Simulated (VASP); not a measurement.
# Mg64O65 (a cell with a defect) in VASP: notebook, part 2 of 2

VASP 6.6.1. The steps go on from the part before.

## 3. Single point, PBE

INCAR reads:

```
SYSTEM = Mg64O65
ALGO     = Normal         ! electronic algorithm
EDIFF    = 1E-6           ! SCF threshold, eV
ENCUT    = 520            ! plane-wave cutoff, eV
GGA      = PE             ! functional
GGA_COMPAT= .False.      
ISIF     = 2              ! what is computed and relaxed
ISMEAR   = -1             ! smearing method
ISYM     = -1           
LASPH    = .True.         ! aspherical terms in the spheres
LCHARG   = .False.        ! write CHGCAR
LREAL    = Auto         
LWAVE    = .False.        ! write WAVECAR
NBANDS   = 329            ! bands
NELM     = 120            ! most SCF steps
PREC     = Accurate       ! precision mode
SIGMA    = 0.01           ! smearing width, eV
```

KPOINTS reads:

```
explicit points
1
Reciprocal
  0.25000000   0.25000000   0.25000000 1
```

POSCAR reads:

```
Mg64O65
1.0
    0.0000000000      8.5087624600      8.5087624600
    8.5087624600      0.0000000000      8.5087624600
    8.5087624600      8.5087624600      0.0000000000
Mg O
64 65
Direct
    0.0006843500      0.0013279900     -0.0000997900
    0.0005395600      0.0033487100      0.2474187500
    0.0002543800      0.0012289300      0.5002027300
    0.0005342300      0.0033698400      0.7505034600
    0.0014341800      0.2513556000     -0.0005439700
    0.0005030000      0.2507674100      0.2502976500
[... 121 lines left out ...]
    0.8713923900      0.8794033400      0.8789146600
    0.1253713700      0.6254573600      0.6855965200
```

Potentials or basis: VASP PAW PBE potentials, release 64 (Mg, O).

Launch:

```console
$ cat potpaw_PBE.64/Mg/POTCAR potpaw_PBE.64/O/POTCAR > POTCAR
$ mpirun -np 1 vasp_std > vasp.out
```

Run time: 26 min. Hardware: 1 thread of Intel Xeon Platinum 8259CL at 2.50GHz (Skylake/Cascade Lake), shared host; peak memory 1.4 GiB.

It converged, with:

- Free energy: -764.3572 eV
- Pressure: 0.9 GPa
- Largest force: 0.175 eV/Å
- Band gap on the k mesh: 4.37 eV

Forces in eV/Å, atoms in the order of the input:
```
Mg   0.000  0.001  0.000
Mg  -0.001  0.003  0.000
Mg  -0.002  0.000  0.003
Mg   0.001  0.001  0.000
Mg   0.001  0.000  0.001
Mg   0.000 -0.002  0.000
Mg   0.001 -0.002  0.001
Mg   0.002 -0.001  0.000
Mg   0.000 -0.002  0.001
Mg   0.001 -0.001  0.004
Mg   0.000  0.000  0.001
Mg   0.001 -0.001  0.006
Mg  -0.003  0.008  0.000
Mg  -0.008  0.001  0.000
Mg  -0.020 -0.001  0.000
Mg  -0.017  0.000 -0.001
Mg   0.000  0.000 -0.003
Mg  -0.001  0.001 -0.001
Mg  -0.002 -0.001 -0.001
Mg  -0.002  0.001 -0.003
Mg  -0.002  0.000 -0.004
Mg  -0.001  0.001  0.001
Mg  -0.003 -0.001  0.000
Mg   0.002  0.000 -0.005
Mg   0.010 -0.003  0.000
Mg   0.002 -0.006  0.000
Mg   0.005 -0.007  0.000
Mg   0.022 -0.009  0.000
Mg   0.001 -0.001 -0.005
Mg   0.000  0.000  0.000
Mg  -0.002 -0.003 -0.007
Mg   0.001 -0.001 -0.002
Mg   0.001  0.001  0.000
Mg   0.000 -0.001 -0.004
Mg   0.001  0.001  0.000
Mg  -0.001  0.000  0.000
Mg  -0.002  0.002 -0.001
Mg   0.001  0.000 -0.001
Mg  -0.006  0.004 -0.001
Mg  -0.002  0.003 -0.002
Mg   0.000  0.001  0.001
Mg   0.000 -0.002 -0.001
Mg   0.001  0.000  0.005
Mg   0.000  0.000  0.003
Mg   0.000 -0.002 -0.001
Mg   0.002  0.000 -0.001
Mg  -0.001 -0.001 -0.001
Mg   0.000 -0.001 -0.002
Mg   0.002 -0.002 -0.001
Mg  -0.001  0.001 -0.001
Mg   0.000 -0.001 -0.001
Mg   0.005 -0.004 -0.002
Mg  -0.001 -0.001  0.005
Mg   0.000  0.000 -0.001
Mg  -0.002  0.000 -0.001
Mg   0.001  0.001 -0.001
Mg  -0.002  0.002  0.001
Mg  -0.002  0.000  0.002
Mg   0.000  0.001  0.003
Mg  -0.002  0.001  0.000
Mg   0.000 -0.001 -0.002
Mg   0.000  0.001  0.001
Mg   0.000  0.000  0.000
Mg  -0.002  0.000 -0.003
O    0.004  0.003  0.002
O    0.000  0.001  0.006
O    0.003  0.002  0.004
O    0.000 -0.001  0.003
O   -0.003  0.005  0.002
O   -0.007  0.002  0.001
O    0.000  0.002  0.006
O    0.003  0.006  0.004
O    0.005  0.005  0.003
O    0.008  0.004  0.002
O   -0.102 -0.120  0.023
O   -0.009 -0.001  0.006
O    0.000  0.002 -0.003
O   -0.004 -0.007  0.000
O    0.001  0.002 -0.004
O    0.002 -0.003 -0.002
O    0.005 -0.001  0.002
O   -0.001 -0.001  0.000
O    0.005 -0.002 -0.001
O    0.000  0.001  0.000
O   -0.005  0.000 -0.003
O   -0.004 -0.001  0.000
O   -0.006  0.005 -0.003
O   -0.004 -0.005  0.000
O    0.001  0.000 -0.002
O   -0.009 -0.003 -0.003
O    0.000  0.004 -0.006
O   -0.004  0.001 -0.004
O   -0.001 -0.001 -0.001
O    0.001  0.000  0.003
O    0.000  0.000 -0.004
O    0.000  0.000  0.002
O    0.003  0.001  0.003
O   -0.002 -0.002  0.003
O    0.002  0.003  0.003
O    0.002  0.001  0.005
O    0.000  0.003 -0.002
O   -0.005 -0.001 -0.002
O    0.001  0.002 -0.001
O   -0.005  0.001  0.000
O    0.003  0.002  0.002
O    0.001  0.001  0.005
O    0.004  0.003  0.004
O   -0.002  0.000  0.002
O    0.000  0.004  0.000
O   -0.003 -0.001  0.000
O    0.000  0.003 -0.001
O    0.004 -0.002 -0.001
O    0.004 -0.002 -0.001
O    0.000 -0.006 -0.002
O    0.005  0.001 -0.001
O    0.002 -0.004  0.001
O   -0.002 -0.002 -0.001
O    0.001  0.000 -0.003
O   -0.001 -0.002 -0.002
O   -0.002 -0.003 -0.006
O    0.005 -0.001  0.000
O    0.002 -0.007  0.001
O    0.001  0.001  0.002
O    0.005  0.005  0.003
O   -0.001 -0.002 -0.003
O    0.003 -0.008  0.000
O    0.009 -0.003 -0.003
O    0.001  0.001  0.001
O    0.110  0.135 -0.015
```

Stress tensor (GPa, compression positive):
```
 1.25  0.02 -0.08
 0.02  1.24 -0.08
-0.08 -0.08  0.12
```

Levels at points of the mesh, in eV from the valence-band top:
| k point | band 257 | band 258 | band 259 | band 260 | band 261 | band 262 |
| --- | --- | --- | --- | --- | --- | --- |
| (0.25, 0.25, 0.25) | -0.42 | -0.41 | 0.00 | 4.37 | 5.16 | 5.80 |

## 4. Single point, HSE06

POSCAR reads:

```
Mg64O65
1.0
    0.0000000000      8.5087624600      8.5087624600
    8.5087624600      0.0000000000      8.5087624600
    8.5087624600      8.5087624600      0.0000000000
Mg O
64 65
Direct
    0.0006972100      0.0037565200     -0.0011755400
    0.0002941800      0.0045470800      0.2461070600
    0.0000698700      0.0027533900      0.4983942800
    0.0000689800      0.0044002700      0.7508299600
    0.0017272300      0.2560177000     -0.0042949400
    0.0012531800      0.2527631100      0.2475873600
[... 121 lines left out ...]
    0.8679805200      0.8825018200      0.8793290600
    0.1251542500      0.6253273300      0.7266045500
```

INCAR.step1 reads:

```
SYSTEM = Mg64O65
PREC = Accurate
ENCUT = 520
EDIFF = 1E-5
ISMEAR = -1
SIGMA = 0.01
LREAL = Auto
LASPH = .TRUE.
NELM = 100
ALGO = Normal
ISIF = 2
LWAVE = .TRUE.
LCHARG = .FALSE.
NBANDS = 329
GGA = PE
NELECT = 520.0
LUSENCCL = .FALSE.
```

INCAR.step2 reads:

```
SYSTEM = Mg64O65
PREC = Accurate
ENCUT = 520
EDIFF = 1E-7
ISMEAR = -1
SIGMA = 0.01
LREAL = Auto
LASPH = .TRUE.
NELM = 100
ALGO = Normal
ISIF = 2
LWAVE = .FALSE.
LCHARG = .FALSE.
GGA = PE
LHFCALC = .TRUE.
HFSCREEN = 0.2079
PRECFOCK = Fast
NBANDS = 329
ISTART = 1
NELECT = 520.0
LUSENCCL = .FALSE.
```

KPOINTS reads:

```
Automatic mesh
0
G
  1 1 1
  0 0 0
```

Launch:

```console
$ cat potpaw_PBE.64/Mg/POTCAR potpaw_PBE.64/O/POTCAR > POTCAR
$ cp INCAR.step1 INCAR
$ mpirun -np 1 vasp_gam > vasp.out
$ cp INCAR.step2 INCAR
$ mpirun -np 1 vasp_gam > vasp.out
```

Wall time 22 min (1 × NVIDIA H100 80GB with 1 thread of AMD EPYC 7R13 (Zen 3), shared host); peak memory 1.9 GiB.

The run converged. Its results:

* Free energy: -899.7848 eV
* Largest force: 0.215 eV/Å

Forces in eV/Å, atoms in the order of the input:
```
Mg  -0.016  0.013  0.016
Mg  -0.009  0.018  0.018
Mg  -0.011  0.009  0.014
Mg  -0.013  0.008  0.018
Mg  -0.003 -0.001  0.022
Mg  -0.002  0.001  0.018
Mg   0.000  0.001  0.016
Mg   0.001  0.001  0.024
Mg   0.005  0.004  0.083
Mg   0.002  0.001  0.016
Mg  -0.001 -0.001  0.053
Mg   0.006  0.007  0.215
Mg  -0.078  0.062  0.000
Mg  -0.056  0.066  0.000
Mg  -0.054  0.095  0.000
Mg  -0.079  0.077  0.000
Mg   0.001  0.000 -0.018
Mg   0.000  0.001 -0.025
Mg  -0.001 -0.002 -0.023
Mg   0.001 -0.001 -0.019
Mg   0.009 -0.013 -0.020
Mg   0.013 -0.016 -0.016
Mg   0.018 -0.010 -0.020
Mg   0.010 -0.012 -0.016
Mg   0.065 -0.081  0.000
Mg   0.068 -0.057  0.000
Mg   0.107 -0.059  0.000
Mg   0.084 -0.093  0.000
Mg   0.002  0.001 -0.016
Mg  -0.001 -0.001 -0.053
Mg   0.006  0.007 -0.215
Mg   0.005  0.004 -0.083
Mg  -0.003 -0.001 -0.008
Mg  -0.002 -0.001 -0.021
Mg   0.003  0.004 -0.009
Mg   0.000  0.001 -0.009
Mg  -0.004 -0.014  0.000
Mg   0.015 -0.001  0.000
Mg  -0.002  0.010  0.000
Mg  -0.011  0.008  0.000
Mg   0.013 -0.016  0.016
Mg   0.018 -0.010  0.020
Mg   0.010 -0.012  0.016
Mg   0.009 -0.013  0.020
Mg   0.000  0.001 -0.016
Mg   0.001  0.001 -0.024
Mg  -0.003 -0.001 -0.022
Mg  -0.002  0.001 -0.018
Mg  -0.016 -0.003  0.000
Mg  -0.002  0.017  0.000
Mg   0.008  0.000  0.000
Mg   0.007 -0.009  0.000
Mg  -0.002 -0.001  0.021
Mg   0.003  0.004  0.009
Mg   0.000  0.001  0.009
Mg  -0.003 -0.001  0.008
Mg  -0.001 -0.002  0.023
Mg   0.001 -0.001  0.019
Mg   0.001  0.000  0.018
Mg   0.000  0.001  0.025
Mg  -0.013  0.008 -0.018
Mg  -0.016  0.013 -0.016
Mg  -0.009  0.018 -0.018
Mg  -0.011  0.009 -0.014
O   -0.001 -0.001  0.002
O   -0.001  0.001  0.001
O   -0.003  0.000  0.000
O   -0.002  0.002  0.000
O   -0.008  0.037 -0.012
O   -0.031  0.010 -0.012
O   -0.061  0.014 -0.010
O   -0.015  0.042 -0.002
O    0.004  0.007  0.000
O   -0.049 -0.044  0.000
O   -0.009  0.011  0.000
O    0.039  0.049  0.000
O    0.008 -0.030  0.016
O    0.014 -0.059  0.015
O    0.040 -0.015  0.009
O    0.036 -0.005  0.015
O   -0.001  0.002  0.004
O    0.000  0.004  0.005
O   -0.008  0.002  0.002
O   -0.003  0.010  0.002
O    0.007 -0.013  0.000
O    0.033  0.017  0.000
O    0.003  0.021  0.000
O   -0.034 -0.036  0.000
O   -0.031  0.010  0.012
O   -0.061  0.014  0.010
O   -0.015  0.042  0.002
O   -0.008  0.037  0.012
O    0.002 -0.001  0.027
O    0.007  0.001  0.083
O   -0.003 -0.006  0.038
O    0.001 -0.001  0.010
O    0.004  0.003  0.000
O    0.005  0.002  0.000
O    0.002  0.002  0.000
O   -0.007 -0.008  0.000
O    0.000  0.004 -0.005
O   -0.008  0.002 -0.002
O   -0.003  0.010 -0.002
O   -0.001  0.002 -0.004
O   -0.003  0.000  0.000
O   -0.002  0.002  0.000
O   -0.001 -0.001 -0.002
O   -0.001  0.001 -0.001
O    0.004 -0.003  0.004
O    0.006 -0.001  0.007
O    0.004 -0.010  0.001
O    0.012 -0.006  0.001
O    0.006 -0.001 -0.007
O    0.004 -0.010 -0.001
O    0.012 -0.006 -0.001
O    0.004 -0.003 -0.004
O   -0.003 -0.006 -0.038
O    0.001 -0.001 -0.010
O    0.002 -0.001 -0.027
O    0.007  0.001 -0.083
O    0.036 -0.005 -0.015
O    0.008 -0.030 -0.016
O    0.014 -0.059 -0.015
O    0.040 -0.015 -0.009
O   -0.011  0.006  0.000
O    0.017  0.030  0.000
O    0.022  0.000  0.000
O   -0.031 -0.034  0.000
O   -0.056 -0.030  0.000
```

Levels at points of the mesh, in eV from the Fermi level:
| k point | band 257 | band 258 | band 259 | band 260 | band 261 | band 262 | band 263 | band 264 |
| --- | --- | --- | --- | --- | --- | --- | --- | --- |
| (0.00, 0.00, 0.00) | -3.24 | -2.96 | -2.75 | -0.31 | 2.22 | 4.56 | 4.58 | 4.66 |

Caveat: the k points lie up to 0.64 Å⁻¹ apart; the cell carries a net charge on a neutralising background, which shifts energy and pressure; the cell is charged against a uniform background, so pressure and absolute levels hang on convention; the PAW data sets were made with another functional, which shifts forces and pressure a little.
